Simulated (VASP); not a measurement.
Write the native input for VASP 6.6.1 that does the following.

| Property | Result |
| --- | --- |
| Task | single point |
| Functional | r2SCAN |
| Potentials or basis | VASP PAW PBE potentials, release 64 (K_sv, Sn_d, O) |
| Cutoff | 520 eV |
| k mesh | 6 × 6 × 6 |
| Occupations | fermi-dirac, width 0.1 eV |
| Spin | no spin polarisation |
| Dipole correction | no |
| Further INCAR settings | ALGO = Normal; EDIFF = 1e-07; NBANDS = 52 |

Crystal: KSnO3.

```
K Sn O
1.0
     0.00000   -3.44382    5.02431
     2.84324   -1.94317   -5.02431
     3.68165    1.94317    5.02431
K Sn O
2 2 6
Direct
  0.63830 0.36170 0.08510
  0.36170 0.63830 0.91490
  0.84880 0.15120 0.45360
  0.15120 0.84880 0.54640
  0.04000 0.55700 0.74400
  0.44300 0.22700 0.74400
  0.77300 0.96000 0.74400
  0.96000 0.44300 0.25600
  0.55700 0.77300 0.25600
  0.22700 0.04000 0.25600
```

The input as run:

POSCAR

```
KSnO3
1.0
    0.0000000000     -3.4438230000      5.0243120000
    2.8432370000     -1.9431670000     -5.0243120000
    3.6816520000      1.9431670000      5.0243120000
K Sn O
2 2 6
Direct
    0.6383000000      0.3617000000      0.0851000000
    0.3617000000      0.6383000000      0.9149000000
    0.8488000000      0.1512000000      0.4536000000
    0.1512000000      0.8488000000      0.5464000000
    0.0400000000      0.5570000000      0.7440000000
    0.4430000000      0.2270000000      0.7440000000
    0.7730000000      0.9600000000      0.7440000000
    0.9600000000      0.4430000000      0.2560000000
    0.5570000000      0.7730000000      0.2560000000
    0.2270000000      0.0400000000      0.2560000000
```

INCAR.step1

```
PREC = Accurate
ENCUT = 520
ISMEAR = -1
SIGMA = 0.1
LREAL = F
LASPH = T
NELM = 80
NBANDS = 52
GGA = PE
ALGO = Normal
EDIFF = 1E-4
LWAVE = T
LCHARG = F
```

INCAR.step2

```
PREC = Accurate
ENCUT = 520
EDIFF = 1E-7
ISMEAR = -1
SIGMA = 0.1
LREAL = F
LASPH = T
NELM = 80
ALGO = Normal
ISIF = 2
LWAVE = F
LCHARG = T
METAGGA = R2SCAN
LMIXTAU = T
LELF = T
LVHAR = T
NBANDS = 52
ISTART = 1
```

KPOINTS

```
regular mesh
0
Gamma
  6 6 6
```

Potentials or basis: VASP PAW PBE potentials, release 64 (K_sv, Sn_d, O).

Run with:

```sh
$ cat potpaw_PBE.64/K_sv/POTCAR potpaw_PBE.64/Sn_d/POTCAR potpaw_PBE.64/O/POTCAR > POTCAR
$ cp INCAR.step1 INCAR
$ mpirun -np 1 vasp_std > vasp.out
$ cp INCAR.step2 INCAR
$ mpirun -np 1 vasp_std > vasp.out
```

Results of the run:

```json
{
  "Pressure": "-13.6 GPa",
  "Largest force": "3.613 eV/Å",
  "Band gap on the k mesh": "zero (bands 41 and 42 overlap by 0.09 eV)"
}
```

Caveat: the cell stands under tension; the PAW data sets were made with another functional, which shifts forces and pressure a little; spin-orbit coupling is left out, which moves the levels of the heavy elements.

It took 57 min on 1 thread of Intel Xeon 8259CL (shared host), peak memory 0.57 GiB.
